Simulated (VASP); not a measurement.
# GeSe5 (F-43m) in VASP: a series of runs

The runs below take GeSe5 through single point, with PBE.

Everything below comes from runs of VASP 6.6.1. Logs are shortened: lines on timing, memory, paths and dates and some standing lists are left out, and cuts for length are marked.

### 1 The cell of the first run

It takes space group F-43m (No. 216, cubic). The conventional cell has a = 8.057 Å, b = 8.057 Å, c = 8.057 Å, α = 90.00°, β = 90.00°, γ = 90.00°. Ge (site symmetry -43m) has 16 Se at 3.36 to 3.49 Å within 4.4 Å. Se (site symmetry -43m) has 12 Se at 3.33 Å and 4 Ge at 3.49 Å within 4.4 Å. Within 3.6 Å of Se (site symmetry 3m) lie 9 Se at 2.69 to 3.33 Å and 3 Ge at 3.36 Å.

The cell was generated, and may not be a known phase.

### 2 Single point, PBE

Contents of INCAR:

```
PREC = Accurate ; ENCUT = 500
EDIFF = 1E-6 ; ISMEAR = 0
SIGMA = 0.2 ; LREAL = F
LASPH = T ; NELM = 120
ALGO = Normal ; ISIF = 2
LWAVE = F ; LCHARG = T
GGA = PE ; LELF = T
LVHAR = T ; NBANDS = 31
GGA_COMPAT = F
```

Contents of KPOINTS:

```
Automatic mesh
0
Gamma
  3 3 3
```

Contents of POSCAR:

```
GeSe5
1.0
    0.0000000000      4.0286003817      4.0286003817
    4.0286003817      0.0000000000      4.0286003817
    4.0286003817      4.0286003817      0.0000000000
Ge Se
1 5
Direct
    0.0000000000      0.0000000000      0.0000000000
    0.2500000000      0.2500000000      0.2500000000
    0.1452939056      0.6182353648      0.6182353648
    0.6182353648      0.6182353648      0.6182353648
    0.6182353648      0.1452939056      0.6182353648
    0.6182353648      0.6182353648      0.1452939056
```

Potentials or basis: VASP PAW PBE potentials, release 64 (Ge_d, Se).

Launch:

```
$ cat potpaw_PBE.64/Ge_d/POTCAR potpaw_PBE.64/Se/POTCAR > POTCAR
$ mpirun -np 1 vasp_std > vasp.out
```

OUTCAR:

```text
PREC = Accurate
   ENCUT = 500
   EDIFF = 1E-6
   ISMEAR = 0
   LREAL = F
   LASPH = T
   NELM = 120
   ISIF = 2
   GGA = PE

 ion  position               nearest neighbor table
   1  0.000  0.000  0.000-
   2  0.250  0.250  0.250-
   3  0.145  0.618  0.618-   4 2.69   5 2.69   6 2.69
   4  0.618  0.618  0.618-   3 2.69   5 2.69   6 2.69
   5  0.618  0.145  0.618-   3 2.69   4 2.69   6 2.69
   6  0.618  0.618  0.145-   3 2.69   4 2.69   5 2.69

  LATTYP: Found a face centered cubic cell.
 ALAT       =     8.0572007634

  Lattice vectors:

 A1 = (   0.0000000000,   4.0286003817,   4.0286003817)
 A2 = (   4.0286003817,   0.0000000000,   4.0286003817)
 A3 = (   4.0286003817,   4.0286003817,   0.0000000000)

Analysis of symmetry for initial positions (statically):
=====================================================================
 Subroutine PRICEL returns:
 Original cell was already a primitive cell.

 Routine SETGRP: Setting up the symmetry group for a
 face centered cubic supercell.

 Subroutine GETGRP returns: Found 24 space group operations
 (whereof 24 operations were pure point group operations)
 out of a pool of 48 trial point group operations.

The static configuration has the point symmetry T_d .

Analysis of symmetry for dynamics (positions and initial velocities):
=====================================================================
 Subroutine PRICEL returns:
 Original cell was already a primitive cell.

 Routine SETGRP: Setting up the symmetry group for a
 face centered cubic supercell.

 Subroutine GETGRP returns: Found 24 space group operations
 (whereof 24 operations were pure point group operations)
 out of a pool of 48 trial point group operations.

The dynamic configuration has the point symmetry T_d .

 Subroutine INISYM returns: Found 24 space group operations
 (whereof 24 operations are pure point group operations),
 and found     1 'primitive' translations

----------------------------------------------------------------------------------------

                                     Primitive cell

  volume of cell :     130.7653

  direct lattice vectors                    reciprocal lattice vectors
     0.000000000  4.028600382  4.028600382    -0.124112583  0.124112583  0.124112583
     4.028600382  0.000000000  4.028600382     0.124112583 -0.124112583  0.124112583
     4.028600382  4.028600382  0.000000000     0.124112583  0.124112583 -0.124112583

  length of vectors
     5.697301297  5.697301297  5.697301297     0.214969300  0.214969300  0.214969300

  position of ions in fractional coordinates (direct lattice)
     0.000000000  0.000000000  0.000000000
     0.250000000  0.250000000  0.250000000
     0.145293906  0.618235365  0.618235365
     0.618235365  0.618235365  0.618235365
     0.618235365  0.145293906  0.618235365
     0.618235365  0.618235365  0.145293906

  ion indices of the primitive-cell ions
   primitive index   ion index
                 1           1
                 2           2
                 3           3
                 4           4
                 5           5
                 6           6

----------------------------------------------------------------------------------------

 KPOINTS: Automatic mesh

Automatic generation of k-mesh.
 Grid dimensions read from file:
 generate k-points for:    3    3    3

 Generating k-lattice:

  Cartesian coordinates                     Fractional coordinates (reciprocal lattice)
    -0.041370861  0.041370861  0.041370861     0.333333333  0.000000000  0.000000000
     0.041370861 -0.041370861  0.041370861     0.000000000  0.333333333  0.000000000
     0.041370861  0.041370861 -0.041370861     0.000000000  0.000000000  0.333333333

  Length of vectors
     0.071656433  0.071656433  0.071656433

  Shift w.r.t. Gamma in fractional coordinates (k-lattice)
     0.000000000  0.000000000  0.000000000

 Subroutine IBZKPT returns following result:
 ===========================================

 Found      4 irreducible k-points:

 Following reciprocal coordinates:
            Coordinates               Weight
  0.000000  0.000000  0.000000      1.000000
  0.333333  0.000000  0.000000      8.000000
  0.333333  0.333333  0.000000      6.000000
 -0.333333  0.333333  0.000000     12.000000
   k-points           NKPTS =      4   k-points in BZ     NKDIM =      4   number of bands    NBANDS=     31
   number of dos      NEDOS =    301   number of ions     NIONS =      6
   total plane-waves  NPLWV =  74088
   dimension x,y,z NGX =    42 NGY =   42 NGZ =   42
   dimension x,y,z NGXF=    84 NGYF=   84 NGZF=   84
   ions per type =               1   5
   NGX,Y,Z   is equivalent  to a cutoff of  12.26, 12.26, 12.26 a.u.
   NGXF,Y,Z  is equivalent  to a cutoff of  24.51, 24.51, 24.51 a.u.
 SYSTEM =  unknown system
   PREC   = accura    normal or accurate (medium, high low for compatibility)
   ISTART =      0    job   : 0-new  1-cont  2-samecut
   ICHARG =      2    charge: 1-file 2-atom 10-const
   ISPIN  =      1    spin polarized calculation?
   LNONCOLLINEAR =      F non collinear calculations
   LSORBIT =      F    spin-orbit coupling
   LASPH  =      T    aspherical Exc in radial PAW
   ENCUT  =  500.0 eV  36.75 Ry    6.06 a.u.  10.39 10.39 10.39*2*pi/ulx,y,z
   NELM   =    120;   NELMIN=  2; NELMDL= -5     # of ELM steps
   EDIFF  = 0.1E-05   stopping-criterion for ELM
   LREAL  =      F    real-space projection
   EDIFFG = 0.1E-04   stopping-criterion for IOM
   NSW    =      0    number of steps for IOM
   IBRION =     -1    ionic relax: 0-MD 1-quasi-New 2-CG
   NFREE  =      0    steps in history (QN), initial steepest desc. (CG)
   ISIF   =      2    stress and relaxation
   ISYM   =      2    0-nonsym 1-usesym 2-fastsym
   POTIM  = 0.5000    time-step for ionic-motion
   TEBEG  =    0.0;   TEEND  =   0.0 temperature during run
   PSTRESS=    0.0 pullay stress
   NELECT =      44.0000    total number of electrons
   NUPDOWN=      -1.0000    fix difference up-down
   EMIN   =  10.00;   EMAX   =-10.00  energy-range for DOS
   EFERMI =   0.00;   METHOD = LEGACY
   ISMEAR =     0;   SIGMA  =   0.20  broadening in eV -4-tet -1-fermi 0-gaus
   EFERMI_NEDOS =   21; number of points for ismear=-14 and -15
   IALGO  =     38    algorithm
   IMIX   =      4    mixing-type and parameters
     AMIX     =   0.40;   BMIX     =  1.00
     AMIX_MAG =   1.60;   BMIX_MAG =  1.00
  volume/ion in A,a.u.               =      21.79       147.07
  Fermi-wavevector in a.u.,A,eV,Ry     =   1.138662  2.151759 17.640653  1.296551
  Thomas-Fermi vector in A             =   2.275366
   LORBIT       =      0    0 simple, 1 ext, 2 COOP (PROOUT), +10 PAW based schemes
   GGA     = PE    functional components
   LHFCALC =     F    Hartree Fock is set to
   AEXX    =    0.0000 exact exchange contribution
   IVDW    =     0    specifies the selected vdW correction
   LEPSILON=     F    determine dielectric tensor
   LRPA    =     F    only Hartree local field effects (RPA)
 non-spin polarized calculation
 Gauss-broadening in eV      SIGMA  =   0.20
  energy-cutoff  :      500.00
  volume of cell :      130.77
 maximum number of plane-waves:      3347
 NGX is ok and might be reduce to    42

 number of electron      43.9999991 magnetization

 Free energy of the ion-electron system (eV)
  ---------------------------------------------------
  ext. energy  EPLUGINS =         0.00000000
  ---------------------------------------------------
  free energy    TOTEN  =       -17.86338990 eV

  energy without entropy =      -17.76974244  energy(sigma->0) =      -17.81656617

 E-fermi :   4.8541     XC(G=0): -10.2758

 val. band max:        4.7912012764   @ k =   0.3333   0.0000   0.0000
 cond. band min:       5.0616695840   @ k =   0.3333   0.0000   0.0000
 fundamental gap:      0.2704683076
 Fermi energy:         4.8540707831

 k-point     1 :       0.0000    0.0000    0.0000
  band No.  band energies     occupation
      1     -20.6477      2.00000
      2     -20.6477      2.00000
      3     -20.6466      2.00000
      4     -20.6466      2.00000
      5     -20.6466      2.00000
      6     -11.2375      2.00000
[... 23 lines left out ...]
     30      10.8731      0.00000
     31      12.5377      0.00000

 k-point     2 :       0.3333    0.0000    0.0000
  band No.  band energies     occupation
      1     -20.6478      2.00000
      2     -20.6478      2.00000
      3     -20.6466      2.00000
      4     -20.6465      2.00000
      5     -20.6465      2.00000
      6     -10.8183      2.00000
[... 23 lines left out ...]
     30      11.9924      0.00000
     31      12.6070      0.00000

 k-point     3 :       0.3333    0.3333    0.0000
  band No.  band energies     occupation
      1     -20.6479      2.00000
      2     -20.6477      2.00000
      3     -20.6467      2.00000
      4     -20.6465      2.00000
      5     -20.6465      2.00000
      6     -10.6508      2.00000
[... 23 lines left out ...]
     30      11.5984      0.00000
     31      13.1490      0.00000

 k-point     4 :      -0.3333    0.3333    0.0000
  band No.  band energies     occupation
      1     -20.6478      2.00000
      2     -20.6477      2.00000
      3     -20.6466      2.00000
      4     -20.6465      2.00000
      5     -20.6465      2.00000
      6     -10.3829      2.00000
[... 23 lines left out ...]
     30      11.7357      0.00000
     31      12.1596      0.00000

------------------------ aborting loop because EDIFF is reached ----------------------------------------

  FORCE on cell =-STRESS in cart. coord.  units (eV):
  Direction    XX          YY          ZZ          XY          YZ          ZX
  --------------------------------------------------------------------------------------
  -------------------------------------------------------------------------------------
  Total        0.1713864      0.1713864      0.1713864      0.0000000      0.0000000      0.0000000
  in kB        2.0998800      2.0998800      2.0998800      0.0000000      0.0000000      0.0000000
  external PRESSURE =       2.0998800 kB  Pullay stress =       0.0000000 kB

 VOLUME and BASIS-vectors are now :
 -----------------------------------------------------------------------------
  energy-cutoff  :      500.00
  volume of cell :      130.77
      direct lattice vectors                 reciprocal lattice vectors
     0.000000000  4.028600382  4.028600382    -0.124112583  0.124112583  0.124112583
     4.028600382  0.000000000  4.028600382     0.124112583 -0.124112583  0.124112583
     4.028600382  4.028600382  0.000000000     0.124112583  0.124112583 -0.124112583

 POSITION                                       TOTAL-FORCE (eV/Angst)
 -----------------------------------------------------------------------------------
      0.00000      0.00000      0.00000         0.000000      0.000000      0.000000
      2.01430      2.01430      2.01430         0.000000      0.000000      0.000000
      4.98125      3.07595      3.07595         0.040480     -0.040480     -0.040480
      4.98125      4.98125      4.98125         0.040480      0.040480      0.040480
      3.07595      4.98125      3.07595        -0.040480      0.040480     -0.040480
      3.07595      3.07595      4.98125        -0.040480     -0.040480      0.040480
 -----------------------------------------------------------------------------------
    total drift:                               -0.000000     -0.000000     -0.000000

  FREE ENERGIE OF THE ION-ELECTRON SYSTEM (eV)
  ---------------------------------------------------
  free  energy   TOTEN  =       -17.8633899048 eV

  energy  without entropy=      -17.7697424415  energy(sigma->0) =      -17.81656617
```

Wall time 38 s (1 thread of Intel Xeon 8481C, shared host); peak memory 0.24 GiB.

What came out:

```yaml
Free_energy: -17.8634 eV
Pressure: 0.2 GPa
Largest_force: 0.070 eV/Å
Band_gap_on_the_k_mesh: zero (bands 22 and 23 overlap by 1.63 eV)
```

Forces on the atoms (eV/Å):
```
Ge   0.000  0.000  0.000
Se   0.000  0.000  0.000
Se   0.040 -0.040 -0.040
Se   0.040  0.040  0.040
Se  -0.040  0.040 -0.040
Se  -0.040 -0.040  0.040
```

Levels at points of the mesh, in eV from the Fermi level:
| k point | band 18 | band 19 | band 20 | band 21 | band 22 | band 23 | band 24 | band 25 | band 26 | band 27 |
| --- | --- | --- | --- | --- | --- | --- | --- | --- | --- | --- |
| (0.00, 0.00, 0.00) | -2.03 | -2.03 | -2.03 | 1.35 | 1.35 | 1.35 | 1.69 | 1.69 | 1.69 | 4.02 |

Caveat: the k points lie up to 0.45 Å⁻¹ apart, too coarse for converged energies and pressures of a metal.

### 3 Single point, PBE

This run uses another cell than the first one, of 36.50 Å³/atom.

Contents of INCAR:

```
ALGO = Normal
EDIFF = 1E-6
ENCUT = 500
GGA = PE
GGA_COMPAT = F
ISIF = 2
ISMEAR = 0
LASPH = T
LCHARG = F
LREAL = F
LWAVE = F
NBANDS = 31
NELM = 120
PREC = Accurate
SIGMA = 0.2
```

Contents of KPOINTS:

```
k-points
0
Gamma
  3 3 3
```

Contents of POSCAR:

```
GeSe5
1.0
    0.0000000000      4.7843557195      4.7843557195
    4.7843557195      0.0000000000      4.7843557195
    4.7843557195      4.7843557195      0.0000000000
Ge Se
1 5
Direct
    0.5000000000      0.5000000000      0.5000000000
    0.6426678119      0.6426678119      0.6426678119
    0.6426678119      0.6426678119      0.0719965642
    0.6426678119      0.0719965642      0.6426678119
    0.0719965642      0.6426678119      0.6426678119
    0.2500000000      0.2500000000      0.2500000000
```

Potentials or basis: VASP PAW PBE potentials, release 64 (Ge_d, Se).

Launch:

```
$ cat potpaw_PBE.64/Ge_d/POTCAR potpaw_PBE.64/Se/POTCAR > POTCAR
$ mpirun -np 1 vasp_std > vasp.out
```

Run time: 35 s. Hardware: 1 thread of Intel Xeon 8481C, shared host; peak memory 0.33 GiB.

Results (log left out):

- Free energy: -17.6317 eV
- Pressure: 0.0 GPa
- Largest force: 0.121 eV/Å
- Band gap on the k mesh: zero (bands 22 and 23 overlap by 0.31 eV)

Forces on the atoms (eV/Å):
```
Ge   0.000  0.000  0.000
Se   0.070  0.070  0.070
Se  -0.070 -0.070  0.070
Se  -0.070  0.070 -0.070
Se   0.070 -0.070 -0.070
Se   0.000  0.000  0.000
```

Levels at points of the mesh, in eV from the Fermi level:
```tsv
k point	band 18	band 19	band 20	band 21	band 22	band 23	band 24	band 25	band 26	band 27
(0.00, 0.00, 0.00)	-0.55	-0.55	0.03	0.27	0.27	0.27	0.59	0.59	0.59	4.20
```

Caveat: the k points lie up to 0.38 Å⁻¹ apart.

The gap in the log of VASP goes by the Fermi energy; the results here count the filled bands.